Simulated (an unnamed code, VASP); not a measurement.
# Ga3O: VASP beside the unnamed code

The input INCAR:

```
SYSTEM = Ga3O
PREC = Accurate
ENCUT = 600
EDIFF = 1E-6
ISMEAR = 0
SIGMA = 0.1
LREAL = .False.
LASPH = .True.
NELM = 80
ALGO = Normal
ISIF = 3
LWAVE = .False.
LCHARG = .False.
GGA = PE
IBRION = 2
NSW = 90
EDIFFG = -0.04
```

Contents of KPOINTS:

```
Automatic mesh
0
Gamma
  4 4 4
  0 0 0
```

File POSCAR:

```
Ga3O
1.0
    3.8909081014      0.0000000000      0.0000000000
    0.0000000000      3.8909081014      0.0000000000
    0.0000000000      0.0000000000      3.8909081014
Ga O
3 1
Direct
    0.0000000000      0.5000000000      0.5000000000
    0.5000000000      0.0000000000      0.5000000000
    0.5000000000      0.5000000000      0.0000000000
    0.0000000000      0.0000000000      0.0000000000
```

Input for the unnamed code:

```yaml
crystal:
  lattice:
    - [3.8909081014, 0.0, 0.0]
    - [0.0, 3.8909081014, 0.0]
    - [0.0, 0.0, 3.8909081014]
  atoms:
    - { symbol: Ga, position: [0.0, 0.5, 0.5] }
    - { symbol: Ga, position: [0.5, 0.0, 0.5] }
    - { symbol: Ga, position: [0.5, 0.5, 0.0] }
    - { symbol: O, position: [0.0, 0.0, 0.0] }
basis:
  ecutwfc: 420
kpoints:
  mp_grid: { grid: [4, 4, 4] }
hamiltonian:
  xc: pbe
scf:
  occupations: { method: gaussian, width: 0.1 }
  lower_state_search: "off"
output:
  forces: true
  stress: true
  eigenvalues: true
relax:
  adjacent_minimum: "off"
  f_tol: 0.04
  max_steps: 70
  cell: { stress_tol: 0.4 }
```

Alike in both runs: task relaxation of cell and atoms; functional PBE; k mesh 4 × 4 × 4; occupations gaussian, width 0.1 eV; no spin polarisation.

```csv
,VASP,unnamed code
version,VASP 6.6.1,unnamed code
potentials or method,"VASP PAW PBE potentials, release 64 (Ga_d, O)","scalar-relativistic, plane waves, PAW"
plane-wave cutoff (eV),600,420
valence electrons in the cell,45,45
```

|  | VASP | unnamed code | unnamed code less VASP |
| --- | --- | --- | --- |
| gap on the k mesh at the Fermi level, each at its own relaxed structure (eV) | none | none | - |
| relaxed volume (Å³/atom) | 16.31 | 16.22 | -0.093 |
| relaxed length of the cell vector where the two differ most in proportion (Å) | 4.026 | 4.018 | -0.0077 |

A gap of «none» marks a metal or a gap that the smearing closes.

The k mesh is coarse, so the values compare programs but aren't converged.

Cost of the runs:

- unnamed code: 4.9 s of wall time on 1 thread of an Arm Neoverse V1, started by `dft run input.yaml --threads 1 --pin off --max-ram 2560MiB --backend cpu --events-out ev --progress --plain --runs-dir out`.

Each time is that of a single run on a shared host, so it is rough. The unnamed code's time covers its whole relaxation, of 3 steps. The unnamed code was a development build.
